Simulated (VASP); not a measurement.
# C (P4_2/mmc) in VASP: notebook, part 2 of 2

VASP 6.6.1.

## (3) Single point, PBE, collinear spin

The input, INCAR:

```
PREC     = Accurate       # precision mode
ENCUT    = 600            # plane-wave cutoff, eV
EDIFF    = 1E-6           # SCF threshold, eV
ISMEAR   = 0              # smearing method
SIGMA    = 0.1            # smearing width, eV
LREAL    = False          # projectors in reciprocal space
LASPH    = True           # aspherical terms in the spheres
NELM     = 200            # most SCF steps
ALGO     = Normal         # electronic algorithm
ISIF     = 2              # what is computed and relaxed
LWAVE    = False          # write WAVECAR
LCHARG   = False          # write CHGCAR
ISPIN    = 2              # spin polarisation
MAGMOM   = 1 1 1 1        # initial moments
LORBIT   = 11             # projections on sites
GGA      = PE             # functional
NBANDS   = 20             # bands
GGA_COMPAT= False
```

The input, KPOINTS:

```
regular mesh
0
Gamma
  8 8 4
```

The input, POSCAR:

```
C
1.0
    2.4450757468      0.0000000000      0.0000000000
    0.0000000000      2.4450757468      0.0000000000
    0.0000000000      0.0000000000      4.1577440658
C
4
Direct
    0.0000000000      0.5000000000      0.0000000000
    0.5000000000      0.0000000000      0.5000000000
    0.0000000000      0.0000000000      0.2500000000
    0.0000000000      0.0000000000      0.7500000000
```

Potentials or basis: VASP PAW PBE potentials, release 64 (C).

On the command line:

```
$ cat potpaw_PBE.64/C/POTCAR > POTCAR
$ mpirun -np 1 vasp_std > vasp.out
```

OUTCAR:

```text
PREC = Accurate
   ENCUT = 600
   EDIFF = 1E-6
   ISMEAR = 0
   LREAL = False
   LASPH = True
   NELM = 200
   ISIF = 2
   ISPIN = 2
   LORBIT = 11
   GGA = PE

 ion  position               nearest neighbor table
   1  0.000  0.500  0.000-   3 1.60   4 1.60   3 1.60   4 1.60
   2  0.500  0.000  0.500-   3 1.60   4 1.60   3 1.60   4 1.60
   3  0.000  0.000  0.250-   1 1.60   2 1.60   1 1.60   2 1.60
   4  0.000  0.000  0.750-   1 1.60   2 1.60   1 1.60   2 1.60

  LATTYP: Found a simple tetragonal cell.
 ALAT       =     2.4450757468
 C/A-ratio  =     1.7004561398

  Lattice vectors:

 A1 = (   2.4450757468,   0.0000000000,   0.0000000000)
 A2 = (   0.0000000000,   2.4450757468,   0.0000000000)
 A3 = (   0.0000000000,   0.0000000000,   4.1577440658)

Analysis of symmetry for initial positions (statically):
[... 1315 lines left out ...]

------------------------ aborting loop because EDIFF is reached ----------------------------------------

  FORCE on cell =-STRESS in cart. coord.  units (eV):
  Direction    XX          YY          ZZ          XY          YZ          ZX
  --------------------------------------------------------------------------------------
  -------------------------------------------------------------------------------------
  Total       -0.0057684     -0.0057684     -0.0374501      0.0000000      0.0000000      0.0000000
  in kB       -0.3718138     -0.3718138     -2.4139112      0.0000000      0.0000000      0.0000000
  external PRESSURE =      -1.0525129 kB  Pullay stress =       0.0000000 kB

 VOLUME and BASIS-vectors are now :
 -----------------------------------------------------------------------------
  energy-cutoff  :      600.00
  volume of cell :       24.86
      direct lattice vectors                 reciprocal lattice vectors
     2.445075747  0.000000000  0.000000000     0.408985285  0.000000000  0.000000000
     0.000000000  2.445075747  0.000000000     0.000000000  0.408985285  0.000000000
     0.000000000  0.000000000  4.157744066     0.000000000  0.000000000  0.240515045

 POSITION                                       TOTAL-FORCE (eV/Angst)
 -----------------------------------------------------------------------------------
      0.00000      1.22254      0.00000         0.000000      0.000000     -0.000000
      1.22254      0.00000      2.07887         0.000000      0.000000     -0.000000
      0.00000      0.00000      1.03944        -0.000000      0.000000     -0.000000
      0.00000      0.00000      3.11831         0.000000      0.000000      0.000000
 -----------------------------------------------------------------------------------
    total drift:                               -0.000000      0.000000      0.000000

  FREE ENERGIE OF THE ION-ELECTRON SYSTEM (eV)
  ---------------------------------------------------
  free  energy   TOTEN  =       -28.6232630932 eV

  energy  without entropy=      -28.6197687538  energy(sigma->0) =      -28.62151592

 total charge

# of ion       s       p       d       tot
------------------------------------------
    1        0.817   1.604   0.000   2.421
    2        0.817   1.604   0.000   2.421
    3        0.910   1.476   0.000   2.386
    4        0.910   1.476   0.000   2.386
--------------------------------------------------
tot          3.454   6.159   0.000   9.614

 magnetization (x)

# of ion       s       p       d       tot
------------------------------------------
    1        0.000   0.000   0.000   0.000
    2        0.000   0.000   0.000   0.000
    3       -0.000  -0.000   0.000  -0.000
    4       -0.000  -0.000   0.000  -0.000
--------------------------------------------------
tot         -0.000  -0.000   0.000  -0.000
```

It took 24 s on 1 thread of Intel Xeon 8481C, shared host; peak memory 0.16 GiB.

Results:

| Quantity | Value |
| --- | --- |
| Free energy | -28.6233 eV |
| Pressure | -0.1 GPa |
| Band gap on the k mesh | zero (filled and empty bands overlap) |
| Net moment | 0.00 μB per cell |
| Valence electrons inside the program's atomic spheres | C 2.42, 2.39 (each value once) |

Stress tensor (GPa, compression positive):
```
-0.04  0.00  0.00
 0.00 -0.04  0.00
 0.00  0.00 -0.24
```

Levels at points of the mesh, in eV from the Fermi level:
Spin up:
```
           k point  band 6  band 7  band 8  band 9  band 10  band 11
(0.00, 0.00, 0.00)   -1.92    2.06    2.06    2.49     2.49     4.95
(0.50, 0.00, 0.00)   -4.99   -3.75    2.49    3.00     3.31     8.05
(0.50, 0.50, 0.00)   -7.09   -5.71   -5.15   -0.93     2.63     2.63
(0.00, 0.00, 0.50)   -4.29   -1.77   -1.77    5.59     5.59     7.54
(0.50, 0.00, 0.50)   -3.43   -1.74   -1.20    1.70     3.36     5.22
(0.50, 0.50, 0.50)   -8.18   -3.52   -3.52   -0.44    -0.44     7.42
```
Spin down:
```csv
k point,band 6,band 7,band 8,band 9,band 10,band 11
"(0.00, 0.00, 0.00)",-1.92,2.06,2.06,2.49,2.49,4.95
"(0.50, 0.00, 0.00)",-4.99,-3.75,2.49,3.00,3.31,8.05
"(0.50, 0.50, 0.00)",-7.09,-5.71,-5.15,-0.93,2.63,2.63
"(0.00, 0.00, 0.50)",-4.29,-1.77,-1.77,5.59,5.59,7.54
"(0.50, 0.00, 0.50)",-3.43,-1.74,-1.20,1.70,3.36,5.22
"(0.50, 0.50, 0.50)",-8.18,-3.52,-3.52,-0.44,-0.44,7.42
```

Caveat: the k points lie up to 0.38 Å⁻¹ apart, too coarse for converged energies and pressures of a metal.
